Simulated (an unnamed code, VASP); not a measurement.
## Two plane-wave programs on TaAl3N4

Contents of INCAR:

```
SYSTEM = TaAl3N4
  ALGO = Normal
  EDIFF = 1E-6
  EDIFFG = -0.04
  ENCUT = 600
  GGA = PE
  IBRION = 2
  ISIF = 3
  ISMEAR = 0
  ISPIN = 2
  LASPH = .True.
  LCHARG = .False.
  LMAXMIX = 4
  LORBIT = 11
  LREAL = .False.
  LWAVE = .False.
  MAGMOM = 1 0 0 0 0 0 0 0
  NELM = 150
  NSW = 90
  PREC = Accurate
  SIGMA = 0.1
```

Contents of KPOINTS:

```
k-points
0
Gamma
  4 4 4
  0 0 0
```

POSCAR

```
TaAl3N4
1.0
    4.7140467400      0.0000000000      0.0000000000
    0.0000000000      4.7140467400      0.0000000000
    0.0000000000      0.0000000000      4.7140467400
Ta Al N
1 3 4
Direct
    0.5000000000      0.5000000000      0.5000000000
    0.0000000000      0.5000000000      0.0000000000
    0.0000000000      0.0000000000      0.5000000000
    0.5000000000      0.0000000000      0.0000000000
    0.5000000000      0.0000000000      0.5000000000
    0.0000000000      0.0000000000      0.0000000000
    0.5000000000      0.5000000000      0.0000000000
    0.0000000000      0.5000000000      0.5000000000
```

Input for the unnamed code:

```yaml
crystal:
  lattice:
    - [4.71404674, 0.0, 0.0]
    - [0.0, 4.71404674, 0.0]
    - [0.0, 0.0, 4.71404674]
  atoms:
    - { symbol: Ta, position: [0.5, 0.5, 0.5], spin: 1.0 }
    - { symbol: Al, position: [0.0, 0.5, 0.0] }
    - { symbol: Al, position: [0.0, 0.0, 0.5] }
    - { symbol: Al, position: [0.5, 0.0, 0.0] }
    - { symbol: "N", position: [0.5, 0.0, 0.5] }
    - { symbol: "N", position: [0.0, 0.0, 0.0] }
    - { symbol: "N", position: [0.5, 0.5, 0.0] }
    - { symbol: "N", position: [0.0, 0.5, 0.5] }
basis:
  ecutwfc: 420
kpoints:
  mp_grid: { grid: [4, 4, 4] }
hamiltonian:
  xc: pbe
scf:
  occupations: { method: gaussian, width: 0.1 }
  lower_state_search: "off"
output:
  forces: true
  stress: true
  eigenvalues: true
  populations: true
magnetization:
  spin_polarized: true
relax:
  adjacent_minimum: "off"
  f_tol: 0.04
  max_steps: 70
  cell: { stress_tol: 0.4 }
```

Alike in both runs: task relaxation of cell and atoms; functional PBE; k mesh 4 × 4 × 4; occupations gaussian, width 0.1 eV; collinear spin.

|  | VASP | unnamed code |
| --- | --- | --- |
| version | VASP 6.6.1 | unnamed code |
| potentials or method | VASP PAW PBE potentials, release 64 (Ta_pv, Al, N), cutoff 600 eV | scalar-relativistic, plane waves, PAW |
| valence electrons in the cell | 40 | 42 |

The unnamed code gave:

```
gap on the k mesh at the Fermi level, each at its own relaxed structure (eV) : none
net moment per atom (μB)                                                     : 0.00
relaxed volume (Å³/atom)                                                     : 9.38
relaxed cell length with the largest relative difference (Å)                 : 4.218
```

Problem. Which values does VASP return?

Solution. gap on the k mesh at the Fermi level, each at its own relaxed structure (eV): none; net moment per atom (μB): 0.00; relaxed volume (Å³/atom): 9.41; relaxed cell length with the largest relative difference (Å): 4.222.

A gap of «none» marks a metal or a gap that the smearing closes. VASP's potentials hold 40 valence electrons a cell and the unnamed code's 42, so a difference there can come from the potentials and not from the codes. The unnamed code's warnings: seeded moment not kept.

Neither program's run includes spin-orbit coupling. Noted on VASP's run: the volume moved by over 15 %.

Cost of the runs:

- unnamed code: 30 s of wall time on 1 thread of an Intel Xeon 6975P-C (Granite Rapids), started by `dft run input.yaml --threads 1 --pin off --max-ram 2560MiB --backend cpu --events-out ev --progress --plain --runs-dir out`.

Each time is that of a single run on a host shared with other jobs, which can slow it. The unnamed code's time covers its whole relaxation, of 8 steps. The unnamed code was a development build.
